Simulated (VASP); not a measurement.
# YIn (P4/mmm) in VASP: single point with LDA

Aim: the single point of YIn with LDA.

All numbers are computed with VASP 6.6.1; they aren't measurements. Logs are shortened: lines on timing, memory, paths and dates and some standing lists are left out, and cuts for length are marked.

## (1) The cell of the first run

Symmetry: P4/mmm, No. 123, tetragonal system. The conventional cell has a = 3.542 Å, b = 3.542 Å, c = 4.195 Å, α = 90.00°, β = 90.00°, γ = 90.00°. Y (site symmetry 4/mmm) has 8 In at 3.27 Å and 6 Y at 3.54 to 4.19 Å within 4.3 Å. Within 4.3 Å of In (site symmetry 4/mmm) lie 8 Y at 3.27 Å and 6 In at 3.54 to 4.19 Å.

## (2) Single point, LDA

The input, INCAR:

```
SYSTEM = YIn
PREC     = Accurate       ! precision mode
ENCUT    = 500            ! plane-wave cutoff, eV
EDIFF    = 1E-6           ! SCF threshold, eV
ISMEAR   = 0              ! smearing method
SIGMA    = 0.15           ! smearing width, eV
LREAL    = .FALSE.        ! projectors in reciprocal space
LASPH    = .TRUE.         ! aspherical terms in the spheres
NELM     = 120            ! most SCF steps
ALGO     = Normal         ! electronic algorithm
ISIF     = 2              ! what is computed and relaxed
LWAVE    = .FALSE.        ! write WAVECAR
LCHARG   = .FALSE.        ! write CHGCAR
GGA      = CA             ! functional
NBANDS   = 19             ! bands
GGA_COMPAT= .FALSE.
```

The input, KPOINTS:

```
regular mesh
0
G
  14 14 12
  0 0 0
```

The input, POSCAR:

```
YIn
1.0
    3.5424350136      0.0000000000      0.0000000000
    0.0000000000      3.5424350136      0.0000000000
    0.0000000000      0.0000000000      4.1949607700
Y In
1 1
Direct
    0.0000000000      0.0000000000      0.0000000000
    0.5000000000      0.5000000000      0.5000000000
```

Potentials or basis: VASP PAW LDA potentials, release 64 (Y_sv, In_d).

Command:

```sh
> cat potpaw_LDA.64/Y_sv/POTCAR potpaw_LDA.64/In_d/POTCAR > POTCAR
> mpirun -np 1 vasp_std > vasp.out
```

OUTCAR:

```text
SYSTEM = YIn
   PREC = Accurate
   ENCUT = 500
   EDIFF = 1E-6
   ISMEAR = 0
   LREAL = .FALSE.
   LASPH = .TRUE.
   NELM = 120
   ISIF = 2
   GGA = CA

 ion  position               nearest neighbor table
   1  0.000  0.000  0.000-   2 3.27   2 3.27   2 3.27   2 3.27   2 3.27   2 3.27   2 3.27   2 3.27

   2  0.500  0.500  0.500-   1 3.27   1 3.27   1 3.27   1 3.27   1 3.27   1 3.27   1 3.27   1 3.27

  LATTYP: Found a simple tetragonal cell.
 ALAT       =     3.5424350136
 C/A-ratio  =     1.1842026047

  Lattice vectors:

 A1 = (   3.5424350136,   0.0000000000,   0.0000000000)
 A2 = (   0.0000000000,   3.5424350136,   0.0000000000)
 A3 = (   0.0000000000,   0.0000000000,   4.1949607700)

Analysis of symmetry for initial positions (statically):
=====================================================================
 Subroutine PRICEL returns:
 Original cell was already a primitive cell.

 Routine SETGRP: Setting up the symmetry group for a
 simple tetragonal supercell.

 Subroutine GETGRP returns: Found 16 space group operations
 (whereof 16 operations were pure point group operations)
 out of a pool of 16 trial point group operations.

The static configuration has the point symmetry D_4h.

Analysis of symmetry for dynamics (positions and initial velocities):
=====================================================================
 Subroutine PRICEL returns:
 Original cell was already a primitive cell.

 Routine SETGRP: Setting up the symmetry group for a
 simple tetragonal supercell.

 Subroutine GETGRP returns: Found 16 space group operations
 (whereof 16 operations were pure point group operations)
 out of a pool of 16 trial point group operations.

The dynamic configuration has the point symmetry D_4h.

 Subroutine INISYM returns: Found 16 space group operations
 (whereof 16 operations are pure point group operations),
 and found     1 'primitive' translations

----------------------------------------------------------------------------------------

                                     Primitive cell

  volume of cell :      52.6419

  direct lattice vectors                    reciprocal lattice vectors
     3.542435014  0.000000000  0.000000000     0.282291699  0.000000000  0.000000000
     0.000000000  3.542435014  0.000000000     0.000000000  0.282291699  0.000000000
     0.000000000  0.000000000  4.194960770     0.000000000  0.000000000  0.238381252

  length of vectors
     3.542435014  3.542435014  4.194960770     0.282291699  0.282291699  0.238381252

  position of ions in fractional coordinates (direct lattice)
     0.000000000  0.000000000  0.000000000
     0.500000000  0.500000000  0.500000000

  ion indices of the primitive-cell ions
   primitive index   ion index
                 1           1
                 2           2

----------------------------------------------------------------------------------------

 KPOINTS: regular mesh

Automatic generation of k-mesh.
 Grid dimensions read from file:
 generate k-points for:   14   14   12

 Generating k-lattice:

  Cartesian coordinates                     Fractional coordinates (reciprocal lattice)
     0.020163693  0.000000000  0.000000000     0.071428571  0.000000000  0.000000000
     0.000000000  0.020163693  0.000000000     0.000000000  0.071428571  0.000000000
     0.000000000  0.000000000  0.019865104     0.000000000  0.000000000  0.083333333

  Length of vectors
     0.020163693  0.020163693  0.019865104

  Shift w.r.t. Gamma in fractional coordinates (k-lattice)
     0.000000000  0.000000000  0.000000000

 Subroutine IBZKPT returns following result:
 ===========================================

 Found    252 irreducible k-points:

 Following reciprocal coordinates:
            Coordinates               Weight
  0.000000  0.000000  0.000000      1.000000
  0.071429  0.000000  0.000000      4.000000
  0.142857  0.000000  0.000000      4.000000
  0.214286  0.000000  0.000000      4.000000
  0.285714  0.000000  0.000000      4.000000
  0.357143  0.000000  0.000000      4.000000
[... 16 lines left out ...]
  0.285714  0.214286  0.000000      8.000000
  0.357143  0.214286  0.000000      8.000000
 [... further k-points ...]
   k-points           NKPTS =    252   k-points in BZ     NKDIM =    252   number of bands    NBANDS=     19
   number of dos      NEDOS =    301   number of ions     NIONS =      2
   total plane-waves  NPLWV =  25088
   dimension x,y,z NGX =    28 NGY =   28 NGZ =   32
   dimension x,y,z NGXF=    56 NGYF=   56 NGZF=   64
   ions per type =               1   1
   NGX,Y,Z   is equivalent  to a cutoff of  13.14, 13.14, 12.68 a.u.
   NGXF,Y,Z  is equivalent  to a cutoff of  26.28, 26.28, 25.36 a.u.
 SYSTEM =  YIn
   PREC   = accura    normal or accurate (medium, high low for compatibility)
   ISTART =      0    job   : 0-new  1-cont  2-samecut
   ICHARG =      2    charge: 1-file 2-atom 10-const
   ISPIN  =      1    spin polarized calculation?
   LNONCOLLINEAR =      F non collinear calculations
   LSORBIT =      F    spin-orbit coupling
   LASPH  =      T    aspherical Exc in radial PAW
   ENCUT  =  500.0 eV  36.75 Ry    6.06 a.u.   6.46  6.46  7.65*2*pi/ulx,y,z
   NELM   =    120;   NELMIN=  2; NELMDL= -5     # of ELM steps
   EDIFF  = 0.1E-05   stopping-criterion for ELM
   LREAL  =      F    real-space projection
   EDIFFG = 0.1E-04   stopping-criterion for IOM
   NSW    =      0    number of steps for IOM
   IBRION =     -1    ionic relax: 0-MD 1-quasi-New 2-CG
   NFREE  =      0    steps in history (QN), initial steepest desc. (CG)
   ISIF   =      2    stress and relaxation
   ISYM   =      2    0-nonsym 1-usesym 2-fastsym
   POTIM  = 0.5000    time-step for ionic-motion
   TEBEG  =    0.0;   TEEND  =   0.0 temperature during run
   PSTRESS=    0.0 pullay stress
   NELECT =      24.0000    total number of electrons
   NUPDOWN=      -1.0000    fix difference up-down
   EMIN   =  10.00;   EMAX   =-10.00  energy-range for DOS
   EFERMI =   0.00;   METHOD = LEGACY
   ISMEAR =     0;   SIGMA  =   0.15  broadening in eV -4-tet -1-fermi 0-gaus
   EFERMI_NEDOS =   21; number of points for ismear=-14 and -15
   IALGO  =     38    algorithm
   IMIX   =      4    mixing-type and parameters
     AMIX     =   0.40;   BMIX     =  1.00
     AMIX_MAG =   1.60;   BMIX_MAG =  1.00
  volume/ion in A,a.u.               =      26.32       177.62
  Fermi-wavevector in a.u.,A,eV,Ry     =   1.259993  2.381041 21.600358  1.587582
  Thomas-Fermi vector in A             =   2.393525
   LORBIT       =      0    0 simple, 1 ext, 2 COOP (PROOUT), +10 PAW based schemes
   GGA     = CA    functional components
   LHFCALC =     F    Hartree Fock is set to
   AEXX    =    0.0000 exact exchange contribution
   IVDW    =     0    specifies the selected vdW correction
   LEPSILON=     F    determine dielectric tensor
   LRPA    =     F    only Hartree local field effects (RPA)
 non-spin polarized calculation
 Gauss-broadening in eV      SIGMA  =   0.15
  energy-cutoff  :      500.00
  volume of cell :       52.64
 maximum number of plane-waves:      1376
 NGX is ok and might be reduce to    28

 number of electron      24.0000004 magnetization

 Free energy of the ion-electron system (eV)
  ---------------------------------------------------
  ext. energy  EPLUGINS =         0.00000000
  ---------------------------------------------------
  free energy    TOTEN  =       -11.31052704 eV

  energy without entropy =      -11.29693893  energy(sigma->0) =      -11.30373298

 E-fermi :   5.7194     XC(G=0): -10.5378

 val. band max:        5.7171979973   @ k =   0.5000   0.2143   0.0000
 cond. band min:       5.7198320764   @ k =   0.2857   0.0714   0.0000
 fundamental gap:      0.0026340791
 Fermi energy:         5.7194328106

 k-point     1 :       0.0000    0.0000    0.0000
  band No.  band energies     occupation
      1     -36.9061      2.00000
      2     -17.0458      2.00000
      3     -16.8609      2.00000
      4     -16.8609      2.00000
      5      -8.5787      2.00000
      6      -8.4895      2.00000
[... 11 lines left out ...]
     18       9.9260      0.00000
     19      12.1992      0.00000

 k-point     2 :       0.0714    0.0000    0.0000
  band No.  band energies     occupation
      1     -36.9047      2.00000
      2     -17.0441      2.00000
      3     -16.8798      2.00000
      4     -16.8594      2.00000
      5      -8.5714      2.00000
      6      -8.4855      2.00000
[... 11 lines left out ...]
     18      10.5420      0.00000
     19      12.5499      0.00000

 k-point     3 :       0.1429    0.0000    0.0000
  band No.  band energies     occupation
      1     -36.9010      2.00000
      2     -17.0394      2.00000
      3     -16.9322      2.00000
      4     -16.8552      2.00000
      5      -8.5534      2.00000
      6      -8.4718      2.00000
[... 11 lines left out ...]
     18      11.1856      0.00000
     19      13.0186      0.00000

 k-point     4 :       0.2143    0.0000    0.0000
  band No.  band energies     occupation
      1     -36.8957      2.00000
      2     -17.0326      2.00000
      3     -17.0070      2.00000
      4     -16.8492      2.00000
      5      -8.5343      2.00000
      6      -8.4450      2.00000
[... 11 lines left out ...]
     18      11.8654      0.00000
     19      13.2055      0.00000

 k-point     5 :       0.2857    0.0000    0.0000
  band No.  band energies     occupation
      1     -36.8897      2.00000
      2     -17.0886      2.00000
      3     -17.0250      2.00000
      4     -16.8425      2.00000
      5      -8.5206      2.00000
      6      -8.4471      2.00000
[... 11 lines left out ...]
     18      12.5979      0.00000
     19      13.0068      0.00000
[... 334 lines left out ...]
      2     -17.2169      2.00000
      3     -17.0034      2.00000
      4     -16.8965      2.00000
      5      -8.4719      2.00000
      6      -8.4700      2.00000
[... 11 lines left out ...]
     18      12.7840      0.00000
     19      13.3200      0.00000

 k-point    22 :       0.2143    0.2143    0.0000
  band No.  band energies     occupation
      1     -36.8854      2.00000
      2     -17.0178      2.00000
      3     -16.9982      2.00000
      4     -16.9836      2.00000
      5      -8.4584      2.00000
      6      -8.4485      2.00000
[... 11 lines left out ...]
     18      11.6447      0.00000
     19      13.9589      0.00000

 k-point    23 :       0.2857    0.2143    0.0000
  band No.  band energies     occupation
      1     -36.8796      2.00000
      2     -17.0707      2.00000
      3     -17.0094      2.00000
      4     -16.9811      2.00000
      5      -8.4612      2.00000
      6      -8.4585      2.00000
[... 11 lines left out ...]
     18      12.0631      0.00000
     19      13.6864      0.00000

 k-point    24 :       0.3571    0.2143    0.0000
  band No.  band energies     occupation
      1     -36.8742      2.00000
      2     -17.1406      2.00000
      3     -17.0017      2.00000
      4     -16.9732      2.00000
      5      -8.4770      2.00000
      6      -8.4686      2.00000
[... 11 lines left out ...]
     18      12.3569      0.00000
     19      13.2231      0.00000

 [... further k-points ...]

------------------------ aborting loop because EDIFF is reached ----------------------------------------

  FORCE on cell =-STRESS in cart. coord.  units (eV):
  Direction    XX          YY          ZZ          XY          YZ          ZX
  --------------------------------------------------------------------------------------
  -------------------------------------------------------------------------------------
  Total       -1.3875210     -1.3875210     -1.3504433      0.0000000      0.0000000      0.0000000
  in kB      -42.2297455    -42.2297455    -41.1012703      0.0000000      0.0000000      0.0000000
  external PRESSURE =     -41.8535871 kB  Pullay stress =       0.0000000 kB

 VOLUME and BASIS-vectors are now :
 -----------------------------------------------------------------------------
  energy-cutoff  :      500.00
  volume of cell :       52.64
      direct lattice vectors                 reciprocal lattice vectors
     3.542435014  0.000000000  0.000000000     0.282291699  0.000000000  0.000000000
     0.000000000  3.542435014  0.000000000     0.000000000  0.282291699  0.000000000
     0.000000000  0.000000000  4.194960770     0.000000000  0.000000000  0.238381252

 POSITION                                       TOTAL-FORCE (eV/Angst)
 -----------------------------------------------------------------------------------
      0.00000      0.00000      0.00000         0.000000      0.000000      0.000000
      1.77122      1.77122      2.09748         0.000000      0.000000      0.000000
 -----------------------------------------------------------------------------------
    total drift:                                0.000000      0.000000      0.000000

  FREE ENERGIE OF THE ION-ELECTRON SYSTEM (eV)
  ---------------------------------------------------
  free  energy   TOTEN  =       -11.3105270393 eV

  energy  without entropy=      -11.2969389288  energy(sigma->0) =      -11.30373298
```

Run time: 4.3 min. Hardware: 1 thread of Intel Xeon (Emerald Rapids), shared host; peak memory 0.38 GiB.

What came out:

| Property | Result |
| --- | --- |
| Free energy | -11.3105 eV |
| Pressure | -4.2 GPa |
| Band gap on the k mesh | zero (bands 12 and 13 overlap by 2.69 eV) |

Stress tensor (GPa, compression positive):
```
-4.22  0.00  0.00
 0.00 -4.22  0.00
 0.00  0.00 -4.11
```

Caveat: the cell stands under tension; spin-orbit coupling is left out, which moves the levels of the heavy elements.
